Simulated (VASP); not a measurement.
# Ge (Fd-3m) in VASP: elastic constants with PBEsol

Aim: the elastic constants of Ge with PBEsol.

All numbers are computed with VASP 6.6.1; they aren't measurements. Logs are shortened: lines on timing, memory, paths and dates and some standing lists are left out, and cuts for length are marked.

## Step 1: The cell of the first run

It takes space group Fd-3m (No. 227, cubic). Conventional cell: a = 5.623 Å, b = 5.623 Å, c = 5.623 Å, α = 90.00°, β = 90.00°, γ = 90.00°. Within 3.2 Å of Ge (site symmetry -43m) lie 4 Ge at 2.43 Å.

## Step 2: Elastic constants, PBEsol

The input, INCAR:

```
ALGO = Normal
EDIFF = 1E-8
ENCUT = 600
GGA = PS
IBRION = 6
ISIF = 3
ISMEAR = -1
LASPH = T
LCHARG = F
LREAL = F
LWAVE = F
NBANDS = 21
NELM = 60
NFREE = 2
NSW = 1
POTIM = 0.015
PREC = Accurate
SIGMA = 0.05
```

The input, KPOINTS:

```
k-points
0
Gamma
  14 14 14
```

The input, POSCAR:

```
Ge
1.0
    0.0000000000      2.8114755562      2.8114755562
    2.8114755562      0.0000000000      2.8114755562
    2.8114755562      2.8114755562      0.0000000000
Ge
2
Direct
    0.5000000000      0.5000000000      0.5000000000
    0.7500000000      0.7500000000      0.7500000000
```

Potentials or basis: VASP PAW PBE potentials, release 64 (Ge_d).

Run with:

```sh
$ cat potpaw_PBE.64/Ge_d/POTCAR > POTCAR
$ mpirun -np 1 vasp_std > vasp.out
```

OUTCAR:

```text
EDIFF = 1E-8
   ENCUT = 600
   GGA = PS
   IBRION = 6
   ISIF = 3
   ISMEAR = -1
   LASPH = T
   LREAL = F
   NELM = 60
   NFREE = 2
   NSW = 1
   POTIM = 0.015
   PREC = Accurate

 ion  position               nearest neighbor table
   1  0.500  0.500  0.500-   2 2.43   2 2.43   2 2.43   2 2.43
   2  0.750  0.750  0.750-   1 2.43   1 2.43   1 2.43   1 2.43

  LATTYP: Found a face centered cubic cell.
 ALAT       =     5.6229511124

  Lattice vectors:

 A1 = (   0.0000000000,   2.8114755562,   2.8114755562)
 A2 = (   2.8114755562,   0.0000000000,   2.8114755562)
 A3 = (   2.8114755562,   2.8114755562,   0.0000000000)

Analysis of symmetry for initial positions (statically):
=====================================================================
 Subroutine PRICEL returns:
 Original cell was already a primitive cell.

 Routine SETGRP: Setting up the symmetry group for a
 face centered cubic supercell.

 Subroutine GETGRP returns: Found 48 space group operations
 (whereof 24 operations were pure point group operations)
 out of a pool of 48 trial point group operations.

The static configuration has the point symmetry T_d .
 The point group associated with its full space group is O_h .

Analysis of symmetry for dynamics (positions and initial velocities):
=====================================================================
 Subroutine PRICEL returns:
 Original cell was already a primitive cell.

 Routine SETGRP: Setting up the symmetry group for a
 face centered cubic supercell.

 Subroutine GETGRP returns: Found 48 space group operations
 (whereof 24 operations were pure point group operations)
 out of a pool of 48 trial point group operations.

The dynamic configuration has the point symmetry T_d .
 The point group associated with its full space group is O_h .

 Subroutine INISYM returns: Found 48 space group operations
 (whereof 24 operations are pure point group operations),
 and found     1 'primitive' translations

----------------------------------------------------------------------------------------

                                     Primitive cell

  volume of cell :      44.4460

  direct lattice vectors                    reciprocal lattice vectors
     0.000000000  2.811475556  2.811475556    -0.177842556  0.177842556  0.177842556
     2.811475556  0.000000000  2.811475556     0.177842556 -0.177842556  0.177842556
     2.811475556  2.811475556  0.000000000     0.177842556  0.177842556 -0.177842556

  length of vectors
     3.976026862  3.976026862  3.976026862     0.308032343  0.308032343  0.308032343

  position of ions in fractional coordinates (direct lattice)
     0.500000000  0.500000000  0.500000000
     0.750000000  0.750000000  0.750000000

  ion indices of the primitive-cell ions
   primitive index   ion index
                 1           1
                 2           2

----------------------------------------------------------------------------------------

 KPOINTS: k-points

Automatic generation of k-mesh.
 Grid dimensions read from file:
 generate k-points for:   14   14   14

 Generating k-lattice:

  Cartesian coordinates                     Fractional coordinates (reciprocal lattice)
    -0.012703040  0.012703040  0.012703040     0.071428571  0.000000000  0.000000000
     0.012703040 -0.012703040  0.012703040     0.000000000  0.071428571  0.000000000
     0.012703040  0.012703040 -0.012703040     0.000000000  0.000000000  0.071428571

  Length of vectors
     0.022002310  0.022002310  0.022002310

  Shift w.r.t. Gamma in fractional coordinates (k-lattice)
     0.000000000  0.000000000  0.000000000

 Subroutine IBZKPT returns following result:
 ===========================================

 Found    104 irreducible k-points:

 Following reciprocal coordinates:
            Coordinates               Weight
  0.000000  0.000000  0.000000      1.000000
  0.071429  0.000000  0.000000      8.000000
  0.142857  0.000000  0.000000      8.000000
[... 46 lines left out ...]
   ISIF   =      3    stress and relaxation
   ISYM   =      2    0-nonsym 1-usesym 2-fastsym
   POTIM  = 0.0150    time-step for ionic-motion
   TEBEG  =    0.0;   TEEND  =   0.0 temperature during run
   PSTRESS=    0.0 pullay stress
   NELECT =      28.0000    total number of electrons
   NUPDOWN=      -1.0000    fix difference up-down
   EMIN   =  10.00;   EMAX   =-10.00  energy-range for DOS
   EFERMI =   0.00;   METHOD = LEGACY
   ISMEAR =    -1;   SIGMA  =   0.05  broadening in eV -4-tet -1-fermi 0-gaus
   EFERMI_NEDOS =   21; number of points for ismear=-14 and -15
   IALGO  =     38    algorithm
   IMIX   =      4    mixing-type and parameters
     AMIX     =   0.40;   BMIX     =  1.00
     AMIX_MAG =   1.60;   BMIX_MAG =  1.00
  volume/ion in A,a.u.               =      22.22       149.97
  Fermi-wavevector in a.u.,A,eV,Ry     =   1.403406  2.652052 26.797317  1.969547
  Thomas-Fermi vector in A             =   2.526071
   LORBIT       =      0    0 simple, 1 ext, 2 COOP (PROOUT), +10 PAW based schemes
   GGA     = PS    functional components
   LHFCALC =     F    Hartree Fock is set to
   AEXX    =    0.0000 exact exchange contribution
   IVDW    =     0    specifies the selected vdW correction
   LEPSILON=     F    determine dielectric tensor
   LRPA    =     F    only Hartree local field effects (RPA)
 finite differences with symmetry
 non-spin polarized calculation
  energy-cutoff  :      600.00
  volume of cell :       44.45
 maximum number of plane-waves:      1524
   NGX = 15   NGY = 15   NGZ = 15

--------------------------------------- Ionic step        1  -------------------------------------------

 number of electron      27.9999994 magnetization

 Free energy of the ion-electron system (eV)
  ---------------------------------------------------
  ext. energy  EPLUGINS =         0.00000000
  ---------------------------------------------------
  free energy    TOTEN  =        -9.86731845 eV

  energy without entropy =       -9.86704219  energy(sigma->0) =       -9.86718032

------------------------ aborting loop because EDIFF is reached ----------------------------------------

  FORCE on cell =-STRESS in cart. coord.  units (eV):
  Direction    XX          YY          ZZ          XY          YZ          ZX
  --------------------------------------------------------------------------------------
  -------------------------------------------------------------------------------------
  Total        0.5451830      0.5451830      0.5451830     -0.0000000      0.0000000      0.0000000
  in kB       19.6525974     19.6525974     19.6525974     -0.0000000      0.0000000      0.0000000
  external PRESSURE =      19.6525974 kB  Pullay stress =       0.0000000 kB
[... 89 lines left out ...]
  FREE ENERGIE OF THE ION-ELECTRON SYSTEM (eV)
  ---------------------------------------------------
  free  energy   TOTEN  =        -9.8552054383 eV

  energy  without entropy=       -9.8549940535  energy(sigma->0) =       -9.85509975

[... ionic steps 4 to 12 ...]

--------------------------------------- Ionic step       13  -------------------------------------------

 number of electron      27.9999995 magnetization

------------------------ aborting loop because EDIFF is reached ----------------------------------------
[... 67 lines left out ...]
--------------------------------------- Ionic step       15  -------------------------------------------

 number of electron      27.9999995 magnetization

 Free energy of the ion-electron system (eV)
  ---------------------------------------------------
  ext. energy  EPLUGINS =         0.00000000
  ---------------------------------------------------
  free energy    TOTEN  =        -9.86601092 eV

  energy without entropy =       -9.86571048  energy(sigma->0) =       -9.86586070

 E-fermi :   5.1267     XC(G=0): -10.2172

 val. band max:        5.1144631374   @ k =   0.0000   0.0000   0.0000
 cond. band min:       5.2011433623   @ k =   0.5000   0.0000   0.0000
 fundamental gap:      0.0866802249
 Fermi energy:         5.1266529694

 k-point     1 :       0.0000    0.0000    0.0000
  band No.  band energies     occupation
      1     -19.7508      2.00000
      2     -19.7474      2.00000
      3     -19.7436      2.00000
      4     -19.7092      2.00000
      5     -19.7091      2.00000
      6     -19.4886      2.00000
[... 565 lines left out ...]
     20      14.3044      0.00000
     21      14.8868      0.00000

 [... further k-points ...]

------------------------ aborting loop because EDIFF is reached ----------------------------------------

  FORCE on cell =-STRESS in cart. coord.  units (eV):
  Direction    XX          YY          ZZ          XY          YZ          ZX
  --------------------------------------------------------------------------------------
  -------------------------------------------------------------------------------------
  Total        0.5400087      0.5427119      0.5427119      0.0000000     -0.1396858      0.0000000
  in kB       19.4660763     19.5635191     19.5635191      0.0000000     -5.0353542      0.0000000
  external PRESSURE =      19.5310382 kB  Pullay stress =       0.0000000 kB
[... 17 lines left out ...]
  FREE ENERGIE OF THE ION-ELECTRON SYSTEM (eV)
  ---------------------------------------------------
  free  energy   TOTEN  =        -9.8660109196 eV

  energy  without entropy=       -9.8657104839  energy(sigma->0) =       -9.86586070

 INTERNAL STRAIN TENSORS FROM STRAINED CELLS
 ============================================

 INTERNAL STRAIN TENSOR FOR ION    1 for displacements in x,y,z  (eV/Angst):
          X           Y           Z          XY          YZ          ZX
  --------------------------------------------------------------------------------
  x     0.00000     0.00000    -0.00000    -0.00000     9.30908    -0.00000
  y    -0.00000     0.00000    -0.00000     0.00000     0.00000     9.30799
  z     0.00000    -0.00000     0.00000     9.30753    -0.00000     0.00000

 INTERNAL STRAIN TENSORS FROM DISPLACED ATOMS
 ============================================

 INTERNAL STRAIN TENSOR FOR ION    1 for displacements in x,y,z  (eV/Angst):
          X           Y           Z          XY          YZ          ZX
  --------------------------------------------------------------------------------
  x     0.00000     0.00000     0.00000     0.00000     9.31289     0.00000
  y     0.00000     0.00000     0.00000     0.00000     0.00000     9.31289
  z     0.00000     0.00000     0.00000     9.31289     0.00000     0.00000

 INTERNAL STRAIN TENSOR FOR ION    2 for displacements in x,y,z  (eV/Angst):
          X           Y           Z          XY          YZ          ZX
  --------------------------------------------------------------------------------
  x    -0.00000     0.00000     0.00000     0.00000    -9.31289     0.00000
  y     0.00000    -0.00000     0.00000     0.00000     0.00000    -9.31289
  z     0.00000     0.00000    -0.00000    -9.31289     0.00000     0.00000

 Eigenvectors and eigenvalues of the dynamical matrix
 ----------------------------------------------------

   1 f  =    8.843466 THz    55.565134 2PiTHz  294.986263 cm-1    36.573619 meV
             X         Y         Z           dx          dy          dz
      2.811476  2.811476  2.811476     0.000000   -0.707107    0.000000
      4.217213  4.217213  4.217213     0.000000    0.707107    0.000000
[... 21 lines left out ...]
   6 f  =    0.000000 THz     0.000000 2PiTHz    0.000000 cm-1     0.000000 meV
             X         Y         Z           dx          dy          dz
      2.811476  2.811476  2.811476     0.000000    0.000000    0.707107
      4.217213  4.217213  4.217213     0.000000    0.000000    0.707107

--------------------------------------------------------------------------------------------------------

 ELASTIC MODULI CONTR FROM IONIC RELAXATION (kBar)
 Direction    XX          YY          ZZ          XY          YZ          ZX
 --------------------------------------------------------------------------------
 XX          -0.0000      0.0000      0.0000      0.0000     -0.0000      0.0000
 YY           0.0000     -0.0000      0.0000      0.0000      0.0000     -0.0000
 ZZ           0.0000      0.0000     -0.0000     -0.0000      0.0000      0.0000
 XY           0.0000      0.0000     -0.0000   -269.1141      0.0000      0.0000
 YZ          -0.0000      0.0000      0.0000      0.0000   -269.1141      0.0000
 ZX           0.0000     -0.0000      0.0000      0.0000      0.0000   -269.1141
 --------------------------------------------------------------------------------

 TOTAL ELASTIC MODULI (kBar)
 Direction    XX          YY          ZZ          XY          YZ          ZX
 --------------------------------------------------------------------------------
 XX        1223.6464    502.2258    502.2258      0.0000     -0.0000      0.0000
 YY         502.2258   1223.6464    502.2258     -0.0000      0.0000     -0.0000
 ZZ         502.2258    502.2258   1223.6464     -0.0000     -0.0000     -0.0000
 XY           0.0000     -0.0000     -0.0000    615.7750      0.0000      0.0000
 YZ          -0.0000      0.0000     -0.0000      0.0000    615.7750      0.0000
 ZX           0.0000     -0.0000     -0.0000      0.0000      0.0000    615.7750
 --------------------------------------------------------------------------------
```

Wall time 1.8 h (1 thread of Oxide Virtual Turin-like, shared host); peak memory 1.1 GiB.

What came out:

| Item | Value |
| --- | --- |
| Elastic constants C11, C12, C44 | 124, 52, 62 GPa |
| Voigt bulk modulus | 76 GPa |
| Highest phonon frequency at Γ | 295 cm⁻¹ |

Phonon frequencies in cm⁻¹ (negative: imaginary):
| q point | frequencies |
| --- | --- |
| (0.000, 0.000, 0.000) | 0 0 0 295 295 295 |

Elastic tensor in Voigt notation (GPa, in the Cartesian axes of the cell as first typed):
```
124  52  52   0   0   0
 52 124  52   0   0   0
 52  52 124   0   0   0
  0   0   0  62   0   0
  0   0   0   0  62   0
  0   0   0   0   0  62
```

Clamped-ion elastic tensor (GPa):
```
124  52  52   0   0   0
 52 124  52   0   0   0
 52  52 124   0   0   0
  0   0   0  88   0   0
  0   0   0   0  88   0
  0   0   0   0   0  88
```

On the elastic constants: the cell is under a pressure of 2.0 GPa, the mean of the first three numbers on the first "in kB" line of OUTCAR. With IBRION = 6, VASP's tables follow a convention in which the nine constants of the upper-left block (C11, C12, …, C33) lack the cell's pressure, while stability, moduli and sound speeds follow from the slopes of stress against strain, which include it. So 2.0 GPa was added to those nine, and the others, such as C44, are unchanged. That makes C11 124 GPa in place of 122, and the Voigt bulk modulus 76 GPa in place of 74. The table in the OUTCAR excerpt is as VASP printed it.

Caveat: the cell is under stress, which shifts elastic constants; the PAW data sets were made with another functional, which shifts forces and pressure a little.
